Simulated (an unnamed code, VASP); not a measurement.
## SnP5: VASP beside the unnamed code

INCAR

```
PREC = Accurate
ENCUT = 500
EDIFF = 1E-6
ISMEAR = 0
SIGMA = 0.1
LREAL = F
LASPH = T
NELM = 120
ALGO = Normal
ISIF = 2
LWAVE = F
LCHARG = F
GGA = PE
NBANDS = 28
GGA_COMPAT = F
```

KPOINTS

```
regular mesh
0
Gamma
  4 4 4
```

The input POSCAR:

```
SnP5
1.0
    0.0000000000      4.0100521500      4.0100521500
    4.0100521500      0.0000000000      4.0100521500
    4.0100521500      4.0100521500      0.0000000000
Sn P
1 5
Direct
    0.0000000000      0.0000000000      0.0000000000
    0.6247520300      0.1257439000      0.6247520300
    0.2500000000      0.2500000000      0.2500000000
    0.1257439000      0.6247520300      0.6247520300
    0.6247520300      0.6247520300      0.6247520300
    0.6247520300      0.6247520300      0.1257439000
```

Input for the unnamed code:

```yaml
crystal:
  lattice:
    - [0.0, 4.01005215, 4.01005215]
    - [4.01005215, 0.0, 4.01005215]
    - [4.01005215, 4.01005215, 0.0]
  atoms:
    - { symbol: Sn, position: [0.0, 0.0, 0.0] }
    - { symbol: P, position: [0.62475203, 0.1257439, 0.62475203] }
    - { symbol: P, position: [0.25, 0.25, 0.25] }
    - { symbol: P, position: [0.1257439, 0.62475203, 0.62475203] }
    - { symbol: P, position: [0.62475203, 0.62475203, 0.62475203] }
    - { symbol: P, position: [0.62475203, 0.62475203, 0.1257439] }
basis:
  ecutwfc: 420
kpoints:
  mp_grid: { grid: [4, 4, 4] }
hamiltonian:
  xc: pbe
scf:
  occupations: { method: gaussian, width: 0.1 }
  lower_state_search: "off"
output:
  forces: true
  stress: true
  eigenvalues: true
```

Change from the starting cell: species swapped into the Be5Au type (F-43m, No. 216).

Alike in both runs: task single point; functional PBE; k mesh 4 × 4 × 4; occupations gaussian, width 0.1 eV; no spin polarisation.

|  | VASP | unnamed code |
| --- | --- | --- |
| version | VASP 6.6.1 | unnamed code |
| potentials or method | VASP PAW PBE potentials, release 64 (Sn_d, P) | scalar-relativistic, plane waves, PAW |
| plane-wave cutoff (eV) | 500 | 420 |
| valence electrons in the cell | 39 | 39 |

|  | VASP | unnamed code | unnamed code less VASP |
| --- | --- | --- | --- |
| gap on the k mesh at the Fermi level (eV) | none | none | - |
| pressure (GPa) | -12.1 | -12.0 | +0.06 |
| rms of the force components (eV/Å) | 0.030 | 0.030 | 0.0000 |

Atom by atom the forces differ by 0.000 eV/Å (rms over components). A gap of «none» marks a metal or a gap that the smearing closes.

Run times:

|  | VASP | unnamed code |
| --- | --- | --- |
| wall time | not given | 4.8 s |
| run on | 1 core | 1 thread |
| processor | virtual AMD Turin | Intel Xeon at 2.5 GHz (Skylake/Cascade Lake) |
| launch command | `mpirun -np 1 vasp_std > vasp.out` | `dft run input.yaml --threads 1 --pin off --max-ram 2560MiB --backend cpu --events-out ev --progress --plain --runs-dir out` |

Each time is that of a single run on a shared host, so it is rough. A time includes anything else that the run computed. The unnamed code was a development build. These times show the scale of the cost.
